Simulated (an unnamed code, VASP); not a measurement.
## One calculation of KBr, two programs

INCAR

```
SYSTEM = KBr
PREC = Accurate
ENCUT = 600
EDIFF = 1E-7
ISMEAR = 0
SIGMA = 0.1
LREAL = .FALSE.
LASPH = .TRUE.
NELM = 60
ALGO = Normal
ISIF = 3
LWAVE = .FALSE.
LCHARG = .FALSE.
GGA = PE
IBRION = 2
NSW = 90
EDIFFG = -0.04
```

The input KPOINTS:

```
Automatic mesh
0
G
  6 4 4
  0 0 0
```

The input POSCAR:

```
KBr
1.0
    4.6976467400      0.0000000000      0.0000000000
    0.0000000000      6.3639991700      0.0000000000
   -4.6933857100      0.0000000000      4.7712198800
K Br
2 2
Direct
    0.0082481400      0.8529790900      0.0560725900
    0.0082481400      0.1470209100      0.5560725900
    0.9917518600      0.2799579700      0.9439274100
    0.9917518600      0.7200420300      0.4439274100
```

Input for the unnamed code:

```yaml
crystal:
  lattice:
    - [4.69764674, 0.0, 0.0]
    - [0.0, 6.36399917, 0.0]
    - [-4.69338571, 0.0, 4.77121988]
  atoms:
    - { symbol: K, position: [0.00824814, 0.85297909, 0.05607259] }
    - { symbol: K, position: [0.00824814, 0.14702091, 0.55607259] }
    - { symbol: Br, position: [0.99175186, 0.27995797, 0.94392741] }
    - { symbol: Br, position: [0.99175186, 0.72004203, 0.44392741] }
basis:
  ecutwfc: 420
kpoints:
  mp_grid: { grid: [6, 4, 4] }
hamiltonian:
  xc: pbe
scf:
  occupations: { method: gaussian, width: 0.1 }
  lower_state_search: "off"
output:
  forces: true
  stress: true
  eigenvalues: true
relax:
  adjacent_minimum: "off"
  f_tol: 0.04
  max_steps: 70
  cell: { stress_tol: 0.4 }
```

Alike in both runs: task relaxation of cell and atoms; functional PBE; k mesh 6 × 4 × 4; occupations gaussian, width 0.1 eV; no spin polarisation.

```csv
,VASP,unnamed code
version,VASP 6.6.1,unnamed code
potentials or method,"VASP PAW PBE potentials, release 64 (K_sv, Br)","scalar-relativistic, plane waves, PAW"
plane-wave cutoff (eV),600,420
valence electrons in the cell,32,32
```

|  | VASP | unnamed code | unnamed code less VASP |
| --- | --- | --- | --- |
| gap on the k mesh at the Fermi level, each at its own relaxed structure (eV) | 4.28 | 4.28 | -0.005 |
| relaxed volume (Å³/atom) | 37.97 | 38.14 | +0.160 |
| relaxed length of the cell vector where the two differ most in proportion (Å) | 6.731 | 6.683 | -0.0481 |

How long it took:

|  | unnamed code | VASP |
| --- | --- | --- |
| wall time | 60 s | not given |
| run on | 1 thread | 1 core |
| processor | Intel Xeon at 2.7 GHz | AMD EPYC 9R45 (Zen 5) |
| launch command | `dft run input.yaml --threads 1 --pin off --max-ram 2560MiB --backend cpu --events-out ev --progress --plain --runs-dir out` | `mpirun -np 1 vasp_std > vasp.out` |

Each time is that of a single run on a shared host, so it is rough. The unnamed code's time covers its whole relaxation, of 6 steps. The unnamed code was a development build. These times show the scale of the cost.
